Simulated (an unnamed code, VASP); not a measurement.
## Two plane-wave programs on BaTe

```
CELL_PARAMETERS angstrom
4.26530 0.11079 0.11079
0.11079 4.26530 0.11079
0.11079 0.11079 4.26530
ATOMIC_POSITIONS crystal
Ba 0.00000 0.00000 0.00000
Te 0.50000 0.50000 0.50000
```

Alike in both runs: task single point; functional PBE; k mesh 8 × 8 × 8; occupations gaussian, width 0.05 eV; no spin polarisation.

```csv
,VASP,unnamed code
version,VASP 6.6.1,unnamed code
potentials or method,"VASP PAW PBE potentials, release 64 (Ba_sv, Te)","scalar-relativistic, plane waves, PAW"
plane-wave cutoff (eV),520,420
valence electrons in the cell,16,26
```

The unnamed code gave:

* gap on the k mesh at the Fermi level (eV): 0.93
* least direct gap on the mesh (eV): 1.09
* pressure (GPa): -0.2
* traceless stress, the component that is largest in VASP (GPa): -0.14

Q: What did VASP give for the same quantities?

A: gap on the k mesh at the Fermi level (eV): 0.83; least direct gap on the mesh (eV): 0.99; pressure (GPa): 0.3; traceless stress, the component that is largest in VASP (GPa): -0.18.

VASP's potentials hold 16 valence electrons a cell and the unnamed code's 26, so a difference there can come from the potentials and not from the codes.

Spin-orbit coupling is off throughout.
